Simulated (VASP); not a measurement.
# Au (Fm-3m) in VASP: relaxation of cell and atoms with PBE

Aim: the relaxation of cell and atoms of Au with PBE.

Program: VASP 6.6.1. These are calculated values, not measurements. Logs are shortened: lines on timing, memory, paths and dates and some standing lists are left out, and cuts for length are marked.

**1. The cell of the first run**

Symmetry: Fm-3m, No. 225, cubic system. Conventional cell: a = 4.158 Å, b = 4.158 Å, c = 4.158 Å, α = 90.00°, β = 90.00°, γ = 90.00°. Within 3.9 Å of Au (site symmetry m-3m) lie 12 Au at 2.94 Å.

**2. Relaxation of cell and atoms, PBE**

INCAR

```
SYSTEM = Au
ALGO = Normal
EDIFF = 1E-7
EDIFFG = -0.005
ENCUT = 500
GGA = PE
GGA_COMPAT = .FALSE.
IBRION = 2
ISIF = 3
ISMEAR = 1
LASPH = .TRUE.
LCHARG = .FALSE.
LREAL = .FALSE.
LWAVE = .FALSE.
NELM = 120
NELMIN = 4
NSW = 80
PREC = Accurate
SIGMA = 0.1
```

KPOINTS

```
k-points
0
G
  20 20 20
  0 0 0
```

POSCAR

```
Au
1.0
    0.0000000000      2.0790000000      2.0790000000
    2.0790000000      0.0000000000      2.0790000000
    2.0790000000      2.0790000000      0.0000000000
Au
1
Direct
    0.0000000000      0.0000000000      0.0000000000
```

Potentials or basis: VASP PAW PBE potentials, release 64 (Au).

On the command line:

```console
cat potpaw_PBE.64/Au/POTCAR > POTCAR
mpirun -np 1 vasp_std > vasp.out
```

OUTCAR:

```text
SYSTEM = Au
   EDIFF = 1E-7
   EDIFFG = -0.005
   ENCUT = 500
   GGA = PE
   IBRION = 2
   ISIF = 3
   ISMEAR = 1
   LASPH = .TRUE.
   LREAL = .FALSE.
   NELM = 120
   NELMIN = 4
   NSW = 80
   PREC = Accurate

 ion  position               nearest neighbor table
   1  0.000  0.000  0.000-

  LATTYP: Found a face centered cubic cell.
 ALAT       =     4.1580000000

  Lattice vectors:

 A1 = (   0.0000000000,   2.0790000000,   2.0790000000)
 A2 = (   2.0790000000,   0.0000000000,   2.0790000000)
 A3 = (   2.0790000000,   2.0790000000,   0.0000000000)

Analysis of symmetry for initial positions (statically):
=====================================================================
 Subroutine PRICEL returns:
 Original cell was already a primitive cell.

 Routine SETGRP: Setting up the symmetry group for a
 face centered cubic supercell.

 Subroutine GETGRP returns: Found 48 space group operations
 (whereof 48 operations were pure point group operations)
 out of a pool of 48 trial point group operations.

The static configuration has the point symmetry O_h .

Analysis of symmetry for dynamics (positions and initial velocities):
=====================================================================
 Subroutine PRICEL returns:
 Original cell was already a primitive cell.

 Routine SETGRP: Setting up the symmetry group for a
 face centered cubic supercell.

 Subroutine GETGRP returns: Found 48 space group operations
 (whereof 48 operations were pure point group operations)
 out of a pool of 48 trial point group operations.

The dynamic configuration has the point symmetry O_h .

 Subroutine INISYM returns: Found 48 space group operations
 (whereof 48 operations are pure point group operations),
 and found     1 'primitive' translations

----------------------------------------------------------------------------------------

                                     Primitive cell

  volume of cell :      17.9719

  direct lattice vectors                    reciprocal lattice vectors
     0.000000000  2.079000000  2.079000000    -0.240500241  0.240500241  0.240500241
     2.079000000  0.000000000  2.079000000     0.240500241 -0.240500241  0.240500241
     2.079000000  2.079000000  0.000000000     0.240500241  0.240500241 -0.240500241

  length of vectors
     2.940149996  2.940149996  2.940149996     0.416558636  0.416558636  0.416558636

  position of ions in fractional coordinates (direct lattice)
     0.000000000  0.000000000  0.000000000

  ion indices of the primitive-cell ions
   primitive index   ion index
                 1           1

----------------------------------------------------------------------------------------

 KPOINTS: k-points

Automatic generation of k-mesh.
 Grid dimensions read from file:
 generate k-points for:   20   20   20

 Generating k-lattice:

  Cartesian coordinates                     Fractional coordinates (reciprocal lattice)
    -0.012025012  0.012025012  0.012025012     0.050000000  0.000000000  0.000000000
     0.012025012 -0.012025012  0.012025012     0.000000000  0.050000000  0.000000000
     0.012025012  0.012025012 -0.012025012     0.000000000  0.000000000  0.050000000

  Length of vectors
     0.020827932  0.020827932  0.020827932

  Shift w.r.t. Gamma in fractional coordinates (k-lattice)
     0.000000000  0.000000000  0.000000000

 Subroutine IBZKPT returns following result:
 ===========================================

 Found    256 irreducible k-points:

 Following reciprocal coordinates:
            Coordinates               Weight
  0.000000  0.000000  0.000000      1.000000
  0.050000  0.000000  0.000000      8.000000
  0.100000  0.000000  0.000000      8.000000
  0.150000  0.000000  0.000000      8.000000
  0.200000  0.000000  0.000000      8.000000
  0.250000  0.000000  0.000000      8.000000
[... 16 lines left out ...]
 -0.400000  0.050000  0.000000     24.000000
 -0.350000  0.050000  0.000000     24.000000
 [... further k-points ...]
   k-points           NKPTS =    256   k-points in BZ     NKDIM =    256   number of bands    NBANDS=      9
   number of dos      NEDOS =    301   number of ions     NIONS =      1
   total plane-waves  NPLWV =  13824
   dimension x,y,z NGX =    24 NGY =   24 NGZ =   24
   dimension x,y,z NGXF=    48 NGYF=   48 NGZF=   48
   ions per type =               1
   NGX,Y,Z   is equivalent  to a cutoff of  13.57, 13.57, 13.57 a.u.
   NGXF,Y,Z  is equivalent  to a cutoff of  27.14, 27.14, 27.14 a.u.
 SYSTEM =  Au
   PREC   = accura    normal or accurate (medium, high low for compatibility)
   ISTART =      0    job   : 0-new  1-cont  2-samecut
   ICHARG =      2    charge: 1-file 2-atom 10-const
   ISPIN  =      1    spin polarized calculation?
   LNONCOLLINEAR =      F non collinear calculations
   LSORBIT =      F    spin-orbit coupling
   LASPH  =      T    aspherical Exc in radial PAW
   ENCUT  =  500.0 eV  36.75 Ry    6.06 a.u.   5.36  5.36  5.36*2*pi/ulx,y,z
   NELM   =    120;   NELMIN=  4; NELMDL= -5     # of ELM steps
   EDIFF  = 0.1E-06   stopping-criterion for ELM
   LREAL  =      F    real-space projection
   EDIFFG = -.5E-02   stopping-criterion for IOM
   NSW    =     80    number of steps for IOM
   IBRION =      2    ionic relax: 0-MD 1-quasi-New 2-CG
   NFREE  =      1    steps in history (QN), initial steepest desc. (CG)
   ISIF   =      3    stress and relaxation
   ISYM   =      2    0-nonsym 1-usesym 2-fastsym
   POTIM  = 0.5000    time-step for ionic-motion
   TEBEG  =    0.0;   TEEND  =   0.0 temperature during run
   PSTRESS=    0.0 pullay stress
   NELECT =      11.0000    total number of electrons
   NUPDOWN=      -1.0000    fix difference up-down
   EMIN   =  10.00;   EMAX   =-10.00  energy-range for DOS
   EFERMI =   0.00;   METHOD = LEGACY
   ISMEAR =     1;   SIGMA  =   0.10  broadening in eV -4-tet -1-fermi 0-gaus
   EFERMI_NEDOS =   21; number of points for ismear=-14 and -15
   IALGO  =     38    algorithm
   IMIX   =      4    mixing-type and parameters
     AMIX     =   0.40;   BMIX     =  1.00
     AMIX_MAG =   1.60;   BMIX_MAG =  1.00
  volume/ion in A,a.u.               =      17.97       121.28
  Fermi-wavevector in a.u.,A,eV,Ry     =   1.389978  2.626677 26.286982  1.932039
  Thomas-Fermi vector in A             =   2.513957
   LORBIT       =      0    0 simple, 1 ext, 2 COOP (PROOUT), +10 PAW based schemes
   GGA     = PE    functional components
   LHFCALC =     F    Hartree Fock is set to
   AEXX    =    0.0000 exact exchange contribution
   IVDW    =     0    specifies the selected vdW correction
   LEPSILON=     F    determine dielectric tensor
   LRPA    =     F    only Hartree local field effects (RPA)
 conjugate gradient relaxation of ions
 non-spin polarized calculation
 Methfessel and Paxton  Order N= 1 SIGMA  =   0.10
  energy-cutoff  :      500.00
  volume of cell :       17.97
 maximum number of plane-waves:       471
 NGX is ok and might be reduce to    24

--------------------------------------- Ionic step        1  -------------------------------------------

 number of electron      11.0000001 magnetization

 Free energy of the ion-electron system (eV)
  ---------------------------------------------------
  ext. energy  EPLUGINS =         0.00000000
  ---------------------------------------------------
  free energy    TOTEN  =        -3.22169864 eV

  energy without entropy =       -3.22156209  energy(sigma->0) =       -3.22165312

------------------------ aborting loop because EDIFF is reached ----------------------------------------

  FORCE on cell =-STRESS in cart. coord.  units (eV):
  Direction    XX          YY          ZZ          XY          YZ          ZX
  --------------------------------------------------------------------------------------
  -------------------------------------------------------------------------------------
  Total       -0.0244439     -0.0244439     -0.0244439      0.0000000      0.0000000     -0.0000000
  in kB       -2.1791559     -2.1791559     -2.1791559      0.0000000      0.0000000     -0.0000000
  external PRESSURE =      -2.1791559 kB  Pullay stress =       0.0000000 kB
[... 55 lines left out ...]
  energy  without entropy=       -3.2215669318  energy(sigma->0) =       -3.22164904

--------------------------------------- Ionic step        3  -------------------------------------------

 number of electron      11.0000002 magnetization

 Free energy of the ion-electron system (eV)
  ---------------------------------------------------
  ext. energy  EPLUGINS =         0.00000000
  ---------------------------------------------------
  free energy    TOTEN  =        -3.22171918 eV

  energy without entropy =       -3.22158856  energy(sigma->0) =       -3.22167564

 E-fermi :   8.5938     XC(G=0): -12.4097

 val. band max:        8.5840531651   @ k =   0.5000   0.1500   0.0500
 cond. band min:       8.6793106254   @ k =   0.5000   0.3000   0.1000
 fundamental gap:      0.0952574604
 Fermi energy:         8.5938150978

 k-point     1 :       0.0000    0.0000    0.0000
  band No.  band energies     occupation
      1      -0.6840      2.00000
      2       4.2146      2.00000
      3       4.2146      2.00000
      4       4.2146      2.00000
      5       5.5969      2.00000
      6       5.5969      2.00000
      7      23.2189      0.00000
      8      26.9215      0.00000
      9      26.9215      0.00000
[... 265 lines left out ...]
 k-point    24 :      -0.3500    0.0500    0.0000
  band No.  band energies     occupation
      1       1.7886      2.00000
      2       4.2790      2.00000
      3       4.3344      2.00000
      4       5.3051      2.00000
      5       6.1921      2.00000
      6       6.7085      2.00000
      7      14.9858      0.00000
      8      23.2286      0.00000
      9      25.4159      0.00000

 [... further k-points ...]

------------------------ aborting loop because EDIFF is reached ----------------------------------------

  FORCE on cell =-STRESS in cart. coord.  units (eV):
  Direction    XX          YY          ZZ          XY          YZ          ZX
  --------------------------------------------------------------------------------------
  -------------------------------------------------------------------------------------
  Total        0.0010480      0.0010480      0.0010480      0.0000000      0.0000000      0.0000000
  in kB        0.0935805      0.0935805      0.0935805      0.0000000      0.0000000      0.0000000
  external PRESSURE =       0.0935805 kB  Pullay stress =       0.0000000 kB
[... 16 lines left out ...]
  FREE ENERGIE OF THE ION-ELECTRON SYSTEM (eV)
  ---------------------------------------------------
  free  energy   TOTEN  =        -3.2217191804 eV

  energy  without entropy=       -3.2215885643  energy(sigma->0) =       -3.22167564

 reached required accuracy - stopping structural energy minimisation
```

Wall time 46 s (1 thread of Intel Xeon 8481C, shared host); peak memory 0.18 GiB.

What came out:

| Item | Value |
| --- | --- |
| Free energy | -3.2217 eV |
| Relaxed volume | 17.94 Å³/atom |
| Relaxed cell | a = 2.939 Å, b = 2.939 Å, c = 2.939 Å, α = 60.00°, β = 60.00°, γ = 60.00° |
| Space group after relaxing (to 0.1 Å) | Fm-3m (No. 225) |
| Energy gained by relaxing | 0.0 meV/atom |
| Ionic steps | 3 |
| Pressure after relaxing | 0.0 GPa |
| Band gap on the k mesh | zero (an odd number of electrons rules out a gap without spin polarisation) |

Final structure:
```cif
data_structure
_symmetry_space_group_name_H-M 'P 1'
_symmetry_Int_Tables_number 1
_cell_length_a 2.9386
_cell_length_b 2.9386
_cell_length_c 2.9386
_cell_angle_alpha 60.000
_cell_angle_beta 60.000
_cell_angle_gamma 60.000
_cell_volume 17.94
loop_
_atom_site_label
_atom_site_type_symbol
_atom_site_fract_x
_atom_site_fract_y
_atom_site_fract_z
_atom_site_occupancy
Au1 Au 0.00000 0.00000 0.00000 1
```

Caveat: spin-orbit coupling is left out, which moves the levels of the heavy elements.

The gap in the log of VASP goes by the Fermi energy; the results here count the filled bands.